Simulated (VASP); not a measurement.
# Al4C in VASP: a series of runs

The runs below take Al4C through single point, with PBE.

All numbers are computed with VASP 6.6.1; they aren't measurements. Logs are shortened: lines on timing, memory, paths and dates and some standing lists are left out, and cuts for length are marked.

## (1) The cell of the first run

The cell holds a slab with vacuum, 5 atoms: a = 2.857 Å, b = 4.040 Å, c = 19.743 Å, α = 90.00°, β = 90.00°, γ = 90.00°.

## (2) Single point, PBE

INCAR

```
SYSTEM = Al4C
PREC     = Accurate       ! precision mode
ENCUT    = 520            ! plane-wave cutoff, eV
EDIFF    = 1E-6           ! SCF threshold, eV
ISMEAR   = 0              ! smearing method
SIGMA    = 0.1            ! smearing width, eV
LREAL    = .FALSE.        ! projectors in reciprocal space
LASPH    = .TRUE.         ! aspherical terms in the spheres
NELM     = 120            ! most SCF steps
ALGO     = Normal         ! electronic algorithm
ISIF     = 2              ! what is computed and relaxed
LWAVE    = .FALSE.        ! write WAVECAR
LCHARG   = .FALSE.        ! write CHGCAR
LDIPOL   = .TRUE.       
IDIPOL   = 3            
DIPOL    = 0.5 0.5 0.346
GGA      = PE             ! functional
NBANDS   = 16             ! bands
GGA_COMPAT= .FALSE.      
NELMDL   = -8
```

KPOINTS

```
Automatic mesh
0
G
  9 7 1
  0 0 0
```

POSCAR

```
Al4C
1.0
    2.8567582919      0.0000000000      0.0000000000
    0.0000000000      4.0400663209      0.0000000000
    0.0000000000      0.0000000000     19.7432786534
Al C
4 1
Direct
    0.5000000000      0.5000000000      0.2026005949
    0.0000000000      0.0000000000      0.2749482111
    0.5000000000      0.5000000000      0.3495466412
    0.0000000000      0.0000000000      0.4175232897
    0.3333333333      0.2000000000      0.4861188703
```

Potentials or basis: VASP PAW PBE potentials, release 64 (Al, C).

Launch:

```console
$ cat potpaw_PBE.64/Al/POTCAR potpaw_PBE.64/C/POTCAR > POTCAR
$ mpirun -np 1 vasp_std > vasp.out
```

OUTCAR:

```text
SYSTEM = Al4C
   PREC = Accurate
   ENCUT = 520
   EDIFF = 1E-6
   ISMEAR = 0
   LREAL = .FALSE.
   LASPH = .TRUE.
   NELM = 120
   ISIF = 2
   GGA = PE
   NELMDL = -8

 ion  position               nearest neighbor table
   1  0.500  0.500  0.203-   2 2.86   2 2.86   2 2.86   2 2.86   3 2.90
   2  0.000  0.000  0.275-   4 2.81   1 2.86   1 2.86   1 2.86   1 2.86   3 2.88   3 2.88   3 2.88
                             3 2.88
   3  0.500  0.500  0.350-   4 2.81   4 2.81   4 2.81   4 2.81   2 2.88   2 2.88   2 2.88   2 2.88
                             1 2.90
   4  0.000  0.000  0.418-   5 1.84   5 2.47   3 2.81   3 2.81   3 2.81   3 2.81   2 2.81
   5  0.333  0.200  0.486-   4 1.84   4 2.47

  LATTYP: Found a simple orthorhombic cell.
 ALAT       =     2.8567582919
 B/A-ratio  =     1.4142135624
 C/A-ratio  =     6.9110777448

  Lattice vectors:

 A1 = (   2.8567582919,   0.0000000000,   0.0000000000)
 A2 = (   0.0000000000,   4.0400663209,   0.0000000000)
 A3 = (   0.0000000000,   0.0000000000,  19.7432786534)

Analysis of symmetry for initial positions (statically):
=====================================================================
 Subroutine PRICEL returns:
 Original cell was already a primitive cell.

 Routine SETGRP: Setting up the symmetry group for a
 simple orthorhombic supercell.

 Subroutine GETGRP returns: Found  1 space group operations
 (whereof  1 operations were pure point group operations)
 out of a pool of  8 trial point group operations.

The static configuration has the point symmetry C_1 .

Analysis of symmetry for dynamics (positions and initial velocities):
=====================================================================
 Subroutine PRICEL returns:
 Original cell was already a primitive cell.

 Routine SETGRP: Setting up the symmetry group for a
 simple orthorhombic supercell.

 Subroutine GETGRP returns: Found  1 space group operations
 (whereof  1 operations were pure point group operations)
 out of a pool of  8 trial point group operations.

The dynamic configuration has the point symmetry C_1 .

 Subroutine INISYM returns: Found  1 space group operations
 (whereof  1 operations are pure point group operations),
 and found     1 'primitive' translations

----------------------------------------------------------------------------------------

                                     Primitive cell

  volume of cell :     227.8669

  direct lattice vectors                    reciprocal lattice vectors
     2.856758292  0.000000000  0.000000000     0.350047116  0.000000000  0.000000000
     0.000000000  4.040066321  0.000000000     0.000000000  0.247520689  0.000000000
     0.000000000  0.000000000 19.743278653     0.000000000  0.000000000  0.050650149

  length of vectors
     2.856758292  4.040066321 19.743278653     0.350047116  0.247520689  0.050650149

  position of ions in fractional coordinates (direct lattice)
     0.500000000  0.500000000  0.202600595
     0.000000000  0.000000000  0.274948211
     0.500000000  0.500000000  0.349546641
     0.000000000  0.000000000  0.417523290
     0.333333333  0.200000000  0.486118870

  ion indices of the primitive-cell ions
   primitive index   ion index
                 1           1
                 2           2
                 3           3
                 4           4
                 5           5

----------------------------------------------------------------------------------------

 KPOINTS: Automatic mesh

Automatic generation of k-mesh.
 Grid dimensions read from file:
 generate k-points for:    9    7    1

 Generating k-lattice:

  Cartesian coordinates                     Fractional coordinates (reciprocal lattice)
     0.038894124  0.000000000  0.000000000     0.111111111  0.000000000  0.000000000
     0.000000000  0.035360098  0.000000000     0.000000000  0.142857143  0.000000000
     0.000000000  0.000000000  0.050650149     0.000000000  0.000000000  1.000000000

  Length of vectors
     0.038894124  0.035360098  0.050650149

  Shift w.r.t. Gamma in fractional coordinates (k-lattice)
     0.000000000  0.000000000  0.000000000

 Subroutine IBZKPT returns following result:
 ===========================================

 Found     32 irreducible k-points:

 Following reciprocal coordinates:
            Coordinates               Weight
  0.000000  0.000000  0.000000      1.000000
  0.111111  0.000000  0.000000      2.000000
  0.222222  0.000000  0.000000      2.000000
  0.333333  0.000000  0.000000      2.000000
  0.444444  0.000000  0.000000      2.000000
  0.000000  0.142857  0.000000      2.000000
[... 16 lines left out ...]
  0.444444 -0.285714  0.000000      2.000000
  0.000000  0.428571  0.000000      2.000000
 [... further k-points ...]
   k-points           NKPTS =     32   k-points in BZ     NKDIM =     32   number of bands    NBANDS=     16
   number of dos      NEDOS =    301   number of ions     NIONS =      5
   total plane-waves  NPLWV = 108000
   dimension x,y,z NGX =    24 NGY =   30 NGZ =  150
   dimension x,y,z NGXF=    48 NGYF=   60 NGZF=  300
   ions per type =               4   1
   NGX,Y,Z   is equivalent  to a cutoff of  13.97, 12.34, 12.63 a.u.
   NGXF,Y,Z  is equivalent  to a cutoff of  27.93, 24.69, 25.26 a.u.
 SYSTEM =  Al4C
   PREC   = accura    normal or accurate (medium, high low for compatibility)
   ISTART =      0    job   : 0-new  1-cont  2-samecut
   ICHARG =      2    charge: 1-file 2-atom 10-const
   ISPIN  =      1    spin polarized calculation?
   LNONCOLLINEAR =      F non collinear calculations
   LSORBIT =      F    spin-orbit coupling
   LASPH  =      T    aspherical Exc in radial PAW
   ENCUT  =  520.0 eV  38.22 Ry    6.18 a.u.   5.31  7.51 36.71*2*pi/ulx,y,z
   NELM   =    120;   NELMIN=  2; NELMDL= -8     # of ELM steps
   EDIFF  = 0.1E-05   stopping-criterion for ELM
   LREAL  =      F    real-space projection
   EDIFFG = 0.1E-04   stopping-criterion for IOM
   NSW    =      0    number of steps for IOM
   IBRION =     -1    ionic relax: 0-MD 1-quasi-New 2-CG
   NFREE  =      0    steps in history (QN), initial steepest desc. (CG)
   ISIF   =      2    stress and relaxation
   ISYM   =      2    0-nonsym 1-usesym 2-fastsym
   POTIM  = 0.5000    time-step for ionic-motion
   TEBEG  =    0.0;   TEEND  =   0.0 temperature during run
   PSTRESS=    0.0 pullay stress
   NELECT =      16.0000    total number of electrons
   NUPDOWN=      -1.0000    fix difference up-down
   EMIN   =  10.00;   EMAX   =-10.00  energy-range for DOS
   EFERMI =   0.00;   METHOD = LEGACY
   ISMEAR =     0;   SIGMA  =   0.10  broadening in eV -4-tet -1-fermi 0-gaus
   EFERMI_NEDOS =   21; number of points for ismear=-14 and -15
   IALGO  =     38    algorithm
   IMIX   =      4    mixing-type and parameters
     AMIX     =   0.40;   BMIX     =  1.00
     AMIX_MAG =   1.60;   BMIX_MAG =  1.00
  volume/ion in A,a.u.               =      45.57       307.54
  Fermi-wavevector in a.u.,A,eV,Ry     =   0.675390  1.276301  6.206314  0.456151
  Thomas-Fermi vector in A             =   1.752391
   LORBIT       =      0    0 simple, 1 ext, 2 COOP (PROOUT), +10 PAW based schemes
   GGA     = PE    functional components
   LHFCALC =     F    Hartree Fock is set to
   AEXX    =    0.0000 exact exchange contribution
   IVDW    =     0    specifies the selected vdW correction
   LEPSILON=     F    determine dielectric tensor
   LRPA    =     F    only Hartree local field effects (RPA)
 non-spin polarized calculation
 Gauss-broadening in eV      SIGMA  =   0.10
  energy-cutoff  :      520.00
  volume of cell :      227.87
 maximum number of plane-waves:      6163
 NGX is ok and might be reduce to    24
   NGX = 11   NGY = 15   NGZ = 73

 number of electron      16.0000000 magnetization

 dipolmoment           0.000000      0.000000      0.175251 electrons x Angstroem

 Free energy of the ion-electron system (eV)
  ---------------------------------------------------
  ext. energy  EPLUGINS =         0.00000000
  ---------------------------------------------------
  free energy    TOTEN  =       -18.29731487 eV

  energy without entropy =      -18.28222013  energy(sigma->0) =      -18.28976750

 E-fermi :  -1.2047     XC(G=0):  -4.4156

 val. band max:       -1.2054023497   @ k =   0.2222   0.0000   0.0000
 cond. band min:      -1.2027682863   @ k =   0.3333   0.0000   0.0000
 fundamental gap:      0.0026340634
 Fermi energy:        -1.2046666992

 k-point     1 :       0.0000    0.0000    0.0000
  band No.  band energies     occupation
      1     -12.1609      2.00000
      2     -10.8456      2.00000
      3      -8.2116      2.00000
      4      -4.7175      2.00000
      5      -3.3163      2.00000
      6      -2.4197      2.00000
[... 8 lines left out ...]
     15       4.3938      0.00000
     16       4.7977      0.00000

 k-point     2 :       0.1111    0.0000    0.0000
  band No.  band energies     occupation
      1     -11.9789      2.00000
      2     -10.6477      2.00000
      3      -8.0087      2.00000
      4      -4.5211      2.00000
      5      -3.1163      2.00000
      6      -2.2709      2.00000
[... 8 lines left out ...]
     15       3.3964      0.00000
     16       4.7003      0.00000

 k-point     3 :       0.2222    0.0000    0.0000
  band No.  band energies     occupation
      1     -11.4589      2.00000
      2     -10.0555      2.00000
      3      -7.4077      2.00000
      4      -3.9562      2.00000
      5      -2.5257      2.00000
      6      -2.0649      2.00000
[... 8 lines left out ...]
     15       3.2582      0.00000
     16       4.0298      0.00000
[... 362 lines left out ...]
 k-point    23 :       0.4444   -0.2857    0.0000
  band No.  band energies     occupation
      1      -9.8966      2.00000
      2      -7.0435      2.00000
      3      -5.3886      2.00000
      4      -4.6631      2.00000
      5      -3.8423      2.00000
      6      -3.3232      2.00000
[... 8 lines left out ...]
     15       3.0268      0.00000
     16       4.0738      0.00000

 k-point    24 :       0.0000    0.4286    0.0000
  band No.  band energies     occupation
      1     -11.5776      2.00000
      2      -9.5383      2.00000
      3      -8.3638      2.00000
      4      -7.0191      2.00000
      5      -5.7478      2.00000
      6      -3.9476      2.00000
[... 8 lines left out ...]
     15       5.9112      0.00000
     16       6.2423      0.00000

 [... further k-points ...]

------------------------ aborting loop because EDIFF is reached ----------------------------------------

 vacuum level on the upper side and lower side of the slab       (xc-potential included)         1.250        -1.349

  FORCE on cell =-STRESS in cart. coord.  units (eV):
  Direction    XX          YY          ZZ          XY          YZ          ZX
  --------------------------------------------------------------------------------------
  -------------------------------------------------------------------------------------
  Total       -2.3564221     -0.1995025     -0.9028269      1.4745845      1.1521810      3.3340603
  in kB      -16.5684700     -1.4027416     -6.3479546     10.3680954      8.1012122     23.4424373
  external PRESSURE =      -8.1063887 kB  Pullay stress =       0.0000000 kB

 VOLUME and BASIS-vectors are now :
 -----------------------------------------------------------------------------
  energy-cutoff  :      520.00
  volume of cell :      227.87
      direct lattice vectors                 reciprocal lattice vectors
     2.856758292  0.000000000  0.000000000     0.350047116  0.000000000  0.000000000
     0.000000000  4.040066321  0.000000000     0.000000000  0.247520689  0.000000000
     0.000000000  0.000000000 19.743278653     0.000000000  0.000000000  0.050650149

 POSITION                                       TOTAL-FORCE (eV/Angst)
 -----------------------------------------------------------------------------------
      1.42838      2.02003      4.00000        -0.006672      0.074868      0.239013
      0.00000      0.00000      5.42838        -0.032936     -0.053508     -0.147987
      1.42838      2.02003      6.90120        -0.158873     -0.092860      0.249430
      0.00000      0.00000      8.24328        -2.016473     -0.810628     -0.358739
      0.95225      0.80801      9.59758         2.214955      0.882127      0.018283
 -----------------------------------------------------------------------------------
    total drift:                               -0.000047     -0.000062     -0.000010

  FREE ENERGIE OF THE ION-ELECTRON SYSTEM (eV)
  ---------------------------------------------------
  free  energy   TOTEN  =       -18.2973148689 eV

  energy  without entropy=      -18.2822201251  energy(sigma->0) =      -18.28976750

 vacuum level on the upper side and lower side of the slab         5.617         2.870
```

It took 1.9 min on 1 thread of Intel Xeon 6975P-C (Granite Rapids), shared host; peak memory 0.35 GiB.

What came out:

* Free energy: -18.2973 eV
* Largest force: 2.384 eV/Å
* Band gap on the k mesh: zero (band 8 reaches -0.66 eV, above the bottom of band 9 at -1.82 eV)

Forces on the atoms (eV/Å):
```
Al  -0.007  0.075  0.239
Al  -0.033 -0.054 -0.148
Al  -0.159 -0.093  0.249
Al  -2.016 -0.811 -0.359
C    2.215  0.882  0.018
```

## (3) Single point, PBE

INCAR

```
SYSTEM = Al4C
PREC     = Accurate       ! precision mode
ENCUT    = 520            ! plane-wave cutoff, eV
EDIFF    = 1E-6           ! SCF threshold, eV
ISMEAR   = 0              ! smearing method
SIGMA    = 0.1            ! smearing width, eV
LREAL    = .False.        ! projectors in reciprocal space
LASPH    = .True.         ! aspherical terms in the spheres
NELM     = 120            ! most SCF steps
ALGO     = Normal         ! electronic algorithm
ISIF     = 2              ! what is computed and relaxed
LWAVE    = .False.        ! write WAVECAR
LCHARG   = .False.        ! write CHGCAR
LDIPOL   = .True.       
IDIPOL   = 3            
DIPOL    = 0.5 0.5 0.337
GGA      = PE             ! functional
NBANDS   = 16             ! bands
GGA_COMPAT= .False.      
NELMDL   = -8
```

KPOINTS

```
regular mesh
0
Gamma
  9 7 1
  0 0 0
```

Changes to POSCAR since step 2:

```diff
@@ -12,2 +12,2 @@
     0.0000000000      0.0000000000      0.4175232897
-    0.3333333333      0.2000000000      0.4861188703
+    0.3333333333      0.4000000000      0.4425254154
```

Potentials or basis: VASP PAW PBE potentials, release 64 (Al, C).

Launch:

```console
$ cat potpaw_PBE.64/Al/POTCAR potpaw_PBE.64/C/POTCAR > POTCAR
$ mpirun -np 1 vasp_std > vasp.out
```

OUTCAR:

```text
SYSTEM = Al4C
   PREC = Accurate
   ENCUT = 520
   EDIFF = 1E-6
   ISMEAR = 0
   LREAL = .False.
   LASPH = .True.
   NELM = 120
   ISIF = 2
   GGA = PE
   NELMDL = -8

 ion  position               nearest neighbor table
   1  0.500  0.500  0.203-   2 2.86   2 2.86   2 2.86   2 2.86   3 2.90
   2  0.000  0.000  0.275-   4 2.81   1 2.86   1 2.86   1 2.86   1 2.86   3 2.88   3 2.88   3 2.88
                             3 2.88
   3  0.500  0.500  0.350-   5 1.94   4 2.81   4 2.81   4 2.81   4 2.81   2 2.88   2 2.88   2 2.88
                             2 2.88   1 2.90
   4  0.000  0.000  0.418-   5 1.94   5 2.55   5 2.65   3 2.81   3 2.81   3 2.81   3 2.81   2 2.81

   5  0.333  0.400  0.443-   3 1.94   4 1.94   4 2.55   4 2.65

  LATTYP: Found a simple orthorhombic cell.
 ALAT       =     2.8567582919
 B/A-ratio  =     1.4142135624
 C/A-ratio  =     6.9110777448

  Lattice vectors:

 A1 = (   2.8567582919,   0.0000000000,   0.0000000000)
 A2 = (   0.0000000000,   4.0400663209,   0.0000000000)
 A3 = (   0.0000000000,   0.0000000000,  19.7432786534)

Analysis of symmetry for initial positions (statically):
[... 194 lines left out ...]
      4      -4.1811      2.00000
      5      -3.5189      2.00000
      6      -3.2464      2.00000
[... 433 lines left out ...]
      3      -8.0711      2.00000
      4      -6.6980      2.00000
      5      -5.2655      2.00000
      6      -3.5739      2.00000
[... 8 lines left out ...]
     15       5.9185      0.00000
     16       6.3417      0.00000

 [... further k-points ...]

------------------------ aborting loop because EDIFF is reached ----------------------------------------

 vacuum level on the upper side and lower side of the slab       (xc-potential included)         0.722        -0.751

  FORCE on cell =-STRESS in cart. coord.  units (eV):
  Direction    XX          YY          ZZ          XY          YZ          ZX
  --------------------------------------------------------------------------------------
  -------------------------------------------------------------------------------------
  Total       -1.0234353     -2.9378041      0.3216309      1.4899560      0.4061625     -0.0022881
  in kB       -7.1959759    -20.6562818      2.2614504     10.4761756      2.8558091     -0.0160881
  external PRESSURE =      -8.5302691 kB  Pullay stress =       0.0000000 kB

 VOLUME and BASIS-vectors are now :
 -----------------------------------------------------------------------------
  energy-cutoff  :      520.00
  volume of cell :      227.87
      direct lattice vectors                 reciprocal lattice vectors
     2.856758292  0.000000000  0.000000000     0.350047116  0.000000000  0.000000000
     0.000000000  4.040066321  0.000000000     0.000000000  0.247520689  0.000000000
     0.000000000  0.000000000 19.743278653     0.000000000  0.000000000  0.050650149

 POSITION                                       TOTAL-FORCE (eV/Angst)
 -----------------------------------------------------------------------------------
      1.42838      2.02003      4.00000         0.050496     -0.019747      0.389468
      0.00000      0.00000      5.42838        -0.152444     -0.252078     -0.157580
      1.42838      2.02003      6.90120         0.245138      0.443585     -1.134290
      0.00000      0.00000      8.24328        -0.370169     -0.593887      0.877741
      0.95225      1.61603      8.73690         0.226980      0.422127      0.024661
 -----------------------------------------------------------------------------------
    total drift:                                0.000019     -0.000066     -0.000101

  FREE ENERGIE OF THE ION-ELECTRON SYSTEM (eV)
  ---------------------------------------------------
  free  energy   TOTEN  =       -20.0845997233 eV

  energy  without entropy=      -20.0726492249  energy(sigma->0) =      -20.07862447

 vacuum level on the upper side and lower side of the slab         4.739         3.222
```

OSZICAR:

```text
N       E                     dE             d eps       ncg     rms          rms(c)
DAV:   1     0.561664807338E+02    0.56166E+02   -0.49336E+03  1024   0.709E+02
DAV:   2    -0.146872228834E+02   -0.70854E+02   -0.63184E+02  1432   0.128E+02
DAV:   3    -0.227757206980E+02   -0.80885E+01   -0.74965E+01  1520   0.398E+01
[... 18 lines left out ...]
DAV:  22    -0.200845199347E+02   -0.41873E-04   -0.17551E-06  1176   0.480E-03    0.176E-03
DAV:  23    -0.200845813055E+02   -0.61371E-04   -0.63589E-06  1232   0.681E-03    0.125E-03
DAV:  24    -0.200845971911E+02   -0.15886E-04   -0.16635E-06  1256   0.393E-03    0.346E-04
DAV:  25    -0.200845989460E+02   -0.17549E-05   -0.94439E-08  1136   0.126E-03    0.238E-04
DAV:  26    -0.200845997233E+02   -0.77736E-06   -0.73871E-08  1000   0.874E-04
   1 F= -.20084600E+02 E0= -.20078624E+02  d E =-.119505E-01
```

It took 1.7 min on 1 thread of Intel Xeon 6975P-C (Granite Rapids), shared host; peak memory 0.35 GiB.

What came out:

- Free energy: -20.0846 eV
- Largest force: 1.242 eV/Å
- Band gap on the k mesh: zero (band 8 reaches -0.01 eV, above the bottom of band 9 at -1.26 eV)

Forces on the atoms (eV/Å):
```
Al   0.050 -0.020  0.389
Al  -0.152 -0.252 -0.158
Al   0.245  0.444 -1.134
Al  -0.370 -0.594  0.878
C    0.227  0.422  0.025
```

Levels at points of the mesh, in eV from the Fermi level:
```csv
k point,band 4,band 5,band 6,band 7,band 8,band 9,band 10,band 11,band 12,band 13
"(0.00, 0.00, 0.00)",-3.58,-2.92,-2.64,-1.19,-0.13,0.45,1.37,2.03,3.13,3.69
```
